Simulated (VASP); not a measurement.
# BN (P6_3mc) in VASP: single point with PBE

Aim: the single point of BN with PBE.

Program: VASP 6.6.1. These are calculated values, not measurements. Logs are shortened: lines on timing, memory, paths and dates and some standing lists are left out, and cuts for length are marked.

## Step 1: The cell of the first run

The structure is hexagonal, space group P6_3mc (No. 186). The conventional cell has a = 2.536 Å, b = 2.536 Å, c = 4.199 Å, α = 90.00°, β = 90.00°, γ = 120.00°. Within 2.1 Å of B (site symmetry 3m) lie 4 N at 1.56 to 1.57 Å. Within 2.1 Å of N (site symmetry 3m) lie 4 B at 1.56 to 1.57 Å.

## Step 2: Single point, PBE

File INCAR:

```
SYSTEM = BN
ALGO = Normal ; EDIFF = 1E-6
ENCUT = 600 ; GGA = PE
GGA_COMPAT = .FALSE. ; ISIF = 2
ISMEAR = 0 ; LASPH = .TRUE.
LCHARG = .FALSE. ; LREAL = .FALSE.
LWAVE = .FALSE. ; NBANDS = 16
NELM = 120 ; PREC = Accurate
SIGMA = 0.01
```

File KPOINTS:

```
k-points
0
G
  12 12 6
  0 0 0
```

File POSCAR:

```
BN
1.0
    2.5360000000      0.0000000000      0.0000000000
   -1.2680000000      2.1962404240      0.0000000000
    0.0000000000      0.0000000000      4.1990000000
B N
2 2
Direct
    0.6666666667      0.3333333333      0.0000000000
    0.3333333333      0.6666666667      0.5000000000
    0.6666666667      0.3333333333      0.3750000000
    0.3333333333      0.6666666667      0.8750000000
```

Potentials or basis: VASP PAW PBE potentials, release 64 (B, N).

Command:

```bash
cat potpaw_PBE.64/B/POTCAR potpaw_PBE.64/N/POTCAR > POTCAR
mpirun -np 1 vasp_std > vasp.out
```

OUTCAR:

```text
SYSTEM = BN
   EDIFF = 1E-6
   ENCUT = 600
   GGA = PE
   ISIF = 2
   ISMEAR = 0
   LASPH = .TRUE.
   LREAL = .FALSE.
   NELM = 120
   PREC = Accurate

 ion  position               nearest neighbor table
   1  0.667  0.333  0.000-   4 1.56   4 1.56   4 1.56   3 1.57
   2  0.333  0.667  0.500-   3 1.56   3 1.56   3 1.56   4 1.57
   3  0.667  0.333  0.375-   2 1.56   2 1.56   2 1.56   1 1.57
   4  0.333  0.667  0.875-   1 1.56   1 1.56   1 1.56   2 1.57

  LATTYP: Found a hexagonal cell.
 ALAT       =     2.5360000000
 C/A-ratio  =     1.6557570978

  Lattice vectors:

 A1 = (   2.5360000000,   0.0000000000,   0.0000000000)
 A2 = (  -1.2680000000,   2.1962404240,   0.0000000000)
 A3 = (   0.0000000000,   0.0000000000,   4.1990000000)

Analysis of symmetry for initial positions (statically):
=====================================================================
 Subroutine PRICEL returns:
 Original cell was already a primitive cell.

 Routine SETGRP: Setting up the symmetry group for a
 hexagonal supercell.

 Subroutine GETGRP returns: Found 12 space group operations
 (whereof  6 operations were pure point group operations)
 out of a pool of 24 trial point group operations.

The static configuration has the point symmetry C_3v.
 The point group associated with its full space group is C_6v.

Analysis of symmetry for dynamics (positions and initial velocities):
=====================================================================
 Subroutine PRICEL returns:
 Original cell was already a primitive cell.

 Routine SETGRP: Setting up the symmetry group for a
 hexagonal supercell.

 Subroutine GETGRP returns: Found 12 space group operations
 (whereof  6 operations were pure point group operations)
 out of a pool of 24 trial point group operations.

The dynamic configuration has the point symmetry C_3v.
 The point group associated with its full space group is C_6v.

 Subroutine INISYM returns: Found 12 space group operations
 (whereof  6 operations are pure point group operations),
 and found     1 'primitive' translations

----------------------------------------------------------------------------------------

                                     Primitive cell

  volume of cell :      23.3870

  direct lattice vectors                    reciprocal lattice vectors
     2.536000000  0.000000000  0.000000000     0.394321767  0.227661778  0.000000000
    -1.268000000  2.196240424  0.000000000     0.000000000  0.455323556  0.000000000
     0.000000000  0.000000000  4.199000000     0.000000000  0.000000000  0.238151941

  length of vectors
     2.536000000  2.536000000  4.199000000     0.455323556  0.455323556  0.238151941

  position of ions in fractional coordinates (direct lattice)
     0.666666667  0.333333333  0.000000000
     0.333333333  0.666666667  0.500000000
     0.666666667  0.333333333  0.375000000
     0.333333333  0.666666667  0.875000000

  ion indices of the primitive-cell ions
   primitive index   ion index
                 1           1
                 2           2
                 3           3
                 4           4

----------------------------------------------------------------------------------------

 KPOINTS: k-points

Automatic generation of k-mesh.
 Grid dimensions read from file:
 generate k-points for:   12   12    6

 Generating k-lattice:

  Cartesian coordinates                     Fractional coordinates (reciprocal lattice)
     0.032860147  0.018971815  0.000000000     0.083333333  0.000000000  0.000000000
     0.000000000  0.037943630  0.000000000     0.000000000  0.083333333  0.000000000
     0.000000000  0.000000000  0.039691990     0.000000000  0.000000000  0.166666667

  Length of vectors
     0.037943630  0.037943630  0.039691990

  Shift w.r.t. Gamma in fractional coordinates (k-lattice)
     0.000000000  0.000000000  0.000000000

 Subroutine IBZKPT returns following result:
 ===========================================

 Found     76 irreducible k-points:

 Following reciprocal coordinates:
            Coordinates               Weight
  0.000000  0.000000  0.000000      1.000000
  0.083333 -0.000000  0.000000      6.000000
  0.166667  0.000000  0.000000      6.000000
  0.250000  0.000000  0.000000      6.000000
  0.333333  0.000000  0.000000      6.000000
  0.416667  0.000000  0.000000      6.000000
[... 16 lines left out ...]
  0.250000  0.000000  0.166667     12.000000
  0.333333  0.000000  0.166667     12.000000
 [... further k-points ...]
   k-points           NKPTS =     76   k-points in BZ     NKDIM =     76   number of bands    NBANDS=     16
   number of dos      NEDOS =    301   number of ions     NIONS =      4
   total plane-waves  NPLWV =  14400
   dimension x,y,z NGX =    20 NGY =   20 NGZ =   36
   dimension x,y,z NGXF=    40 NGYF=   40 NGZF=   72
   ions per type =               2   2
   NGX,Y,Z   is equivalent  to a cutoff of  13.11, 13.11, 14.25 a.u.
   NGXF,Y,Z  is equivalent  to a cutoff of  26.22, 26.22, 28.51 a.u.
 SYSTEM =  BN
   PREC   = accura    normal or accurate (medium, high low for compatibility)
   ISTART =      0    job   : 0-new  1-cont  2-samecut
   ICHARG =      2    charge: 1-file 2-atom 10-const
   ISPIN  =      1    spin polarized calculation?
   LNONCOLLINEAR =      F non collinear calculations
   LSORBIT =      F    spin-orbit coupling
   LASPH  =      T    aspherical Exc in radial PAW
   ENCUT  =  600.0 eV  44.10 Ry    6.64 a.u.   5.07  5.07  8.39*2*pi/ulx,y,z
   NELM   =    120;   NELMIN=  2; NELMDL= -5     # of ELM steps
   EDIFF  = 0.1E-05   stopping-criterion for ELM
   LREAL  =      F    real-space projection
   EDIFFG = 0.1E-04   stopping-criterion for IOM
   NSW    =      0    number of steps for IOM
   IBRION =     -1    ionic relax: 0-MD 1-quasi-New 2-CG
   NFREE  =      0    steps in history (QN), initial steepest desc. (CG)
   ISIF   =      2    stress and relaxation
   ISYM   =      2    0-nonsym 1-usesym 2-fastsym
   POTIM  = 0.5000    time-step for ionic-motion
   TEBEG  =    0.0;   TEEND  =   0.0 temperature during run
   PSTRESS=    0.0 pullay stress
   NELECT =      16.0000    total number of electrons
   NUPDOWN=      -1.0000    fix difference up-down
   EMIN   =  10.00;   EMAX   =-10.00  energy-range for DOS
   EFERMI =   0.00;   METHOD = LEGACY
   ISMEAR =     0;   SIGMA  =   0.01  broadening in eV -4-tet -1-fermi 0-gaus
   EFERMI_NEDOS =   21; number of points for ismear=-14 and -15
   IALGO  =     38    algorithm
   IMIX   =      4    mixing-type and parameters
     AMIX     =   0.40;   BMIX     =  1.00
     AMIX_MAG =   1.60;   BMIX_MAG =  1.00
  volume/ion in A,a.u.               =       5.85        39.46
  Fermi-wavevector in a.u.,A,eV,Ry     =   1.442524  2.725976 28.312044  2.080877
  Thomas-Fermi vector in A             =   2.561035
   LORBIT       =      0    0 simple, 1 ext, 2 COOP (PROOUT), +10 PAW based schemes
   GGA     = PE    functional components
   LHFCALC =     F    Hartree Fock is set to
   AEXX    =    0.0000 exact exchange contribution
   IVDW    =     0    specifies the selected vdW correction
   LEPSILON=     F    determine dielectric tensor
   LRPA    =     F    only Hartree local field effects (RPA)
 non-spin polarized calculation
 Gauss-broadening in eV      SIGMA  =   0.01
  energy-cutoff  :      600.00
  volume of cell :       23.39
 maximum number of plane-waves:       801
   NGX = 11   NGY = 11   NGZ = 17

 number of electron      16.0000003 magnetization

 Free energy of the ion-electron system (eV)
  ---------------------------------------------------
  ext. energy  EPLUGINS =         0.00000000
  ---------------------------------------------------
  free energy    TOTEN  =       -34.82634861 eV

  energy without entropy =      -34.82634861  energy(sigma->0) =      -34.82634861

 E-fermi :   7.8374     XC(G=0): -12.8633

 val. band max:        7.6800882297   @ k =   0.0000   0.0000   0.0000
 cond. band min:      12.8796286824   @ k =   0.3333   0.3333   0.0000
 fundamental gap:      5.1995404526
 Fermi energy:         7.8374087383

 k-point     1 :       0.0000    0.0000    0.0000
  band No.  band energies     occupation
      1     -12.8384      2.00000
      2      -8.6449      2.00000
      3      -3.3279      2.00000
      4       5.5457      2.00000
      5       5.5457      2.00000
      6       7.4317      2.00000
[... 8 lines left out ...]
     15      19.6663      0.00000
     16      24.0210      0.00000

 k-point     2 :       0.0833   -0.0000    0.0000
  band No.  band energies     occupation
      1     -12.6859      2.00000
      2      -8.5275      2.00000
      3      -3.1766      2.00000
      4       4.8489      2.00000
      5       5.2592      2.00000
      6       7.1036      2.00000
[... 8 lines left out ...]
     15      20.1136      0.00000
     16      23.7873      0.00000

 k-point     3 :       0.1667    0.0000    0.0000
  band No.  band energies     occupation
      1     -12.2331      2.00000
      2      -8.1915      2.00000
      3      -2.7288      2.00000
      4       3.1715      2.00000
      5       4.5872      2.00000
      6       5.6802      2.00000
[... 8 lines left out ...]
     15      21.2777      0.00000
     16      23.1062      0.00000

 k-point     4 :       0.2500    0.0000    0.0000
  band No.  band energies     occupation
      1     -11.4970      2.00000
      2      -7.6995      2.00000
      3      -2.0054      2.00000
      4       1.1831      2.00000
      5       3.8358      2.00000
      6       3.8987      2.00000
[... 8 lines left out ...]
     15      22.7839      0.00000
     16      23.2346      0.00000
[... 324 lines left out ...]
 k-point    22 :       0.1667    0.0000    0.1667
  band No.  band energies     occupation
      1     -12.0688      2.00000
      2      -8.7282      2.00000
      3      -1.9249      2.00000
      4       3.3167      2.00000
      5       4.7195      2.00000
      6       5.2441      2.00000
[... 8 lines left out ...]
     15      20.9602      0.00000
     16      23.1018      0.00000

 k-point    23 :       0.2500    0.0000    0.1667
  band No.  band energies     occupation
      1     -11.3378      2.00000
      2      -8.1767      2.00000
      3      -1.3478      2.00000
      4       1.4016      2.00000
      5       3.4649      2.00000
      6       3.9754      2.00000
[... 8 lines left out ...]
     15      22.4454      0.00000
     16      23.3180      0.00000

 k-point    24 :       0.3333    0.0000    0.1667
  band No.  band energies     occupation
      1     -10.3698      2.00000
      2      -7.5828      2.00000
      3      -1.1999      2.00000
      4       0.2551      2.00000
      5       1.6661      2.00000
      6       3.3480      2.00000
[... 8 lines left out ...]
     15      23.8543      0.00000
     16      24.1346      0.00000

 [... further k-points ...]

------------------------ aborting loop because EDIFF is reached ----------------------------------------

  FORCE on cell =-STRESS in cart. coord.  units (eV):
  Direction    XX          YY          ZZ          XY          YZ          ZX
  --------------------------------------------------------------------------------------
  -------------------------------------------------------------------------------------
  Total        1.2259880      1.2259880      1.0502560      0.0000000      0.0000000      0.0000000
  in kB       83.9888826     83.9888826     71.9499917      0.0000000      0.0000000      0.0000000
  external PRESSURE =      79.9759189 kB  Pullay stress =       0.0000000 kB

 VOLUME and BASIS-vectors are now :
 -----------------------------------------------------------------------------
  energy-cutoff  :      600.00
  volume of cell :       23.39
      direct lattice vectors                 reciprocal lattice vectors
     2.536000000  0.000000000  0.000000000     0.394321767  0.227661778  0.000000000
    -1.268000000  2.196240424  0.000000000     0.000000000  0.455323556  0.000000000
     0.000000000  0.000000000  4.199000000     0.000000000  0.000000000  0.238151941

 POSITION                                       TOTAL-FORCE (eV/Angst)
 -----------------------------------------------------------------------------------
      1.26800      0.73208      0.00000        -0.000000      0.000000      0.057899
     -0.00000      1.46416      2.09950        -0.000000      0.000000      0.057899
      1.26800      0.73208      1.57462         0.000000      0.000000     -0.057899
     -0.00000      1.46416      3.67413        -0.000000      0.000000     -0.057899
 -----------------------------------------------------------------------------------
    total drift:                                0.000000     -0.000000     -0.000241

  FREE ENERGIE OF THE ION-ELECTRON SYSTEM (eV)
  ---------------------------------------------------
  free  energy   TOTEN  =       -34.8263486134 eV

  energy  without entropy=      -34.8263486134  energy(sigma->0) =      -34.82634861
```

It took 24 s on 1 thread of Intel Xeon 8481C, shared host; peak memory 0.15 GiB.

What came out:

```yaml
Free_energy: -34.8263 eV
Pressure: 8.0 GPa
Largest_force: 0.058 eV/Å
Band_gap_on_the_k_mesh: 5.20 eV (least direct gap 8.35 eV)
```

Forces in eV/Å, atoms in the order of the input:
```
B    0.000  0.000  0.058
B    0.000  0.000  0.058
N    0.000  0.000 -0.058
N    0.000  0.000 -0.058
```

Stress tensor (GPa, compression positive):
```
8.40 0.00 0.00
0.00 8.40 0.00
0.00 0.00 7.19
```

Caveat: the cell stands under pressure.
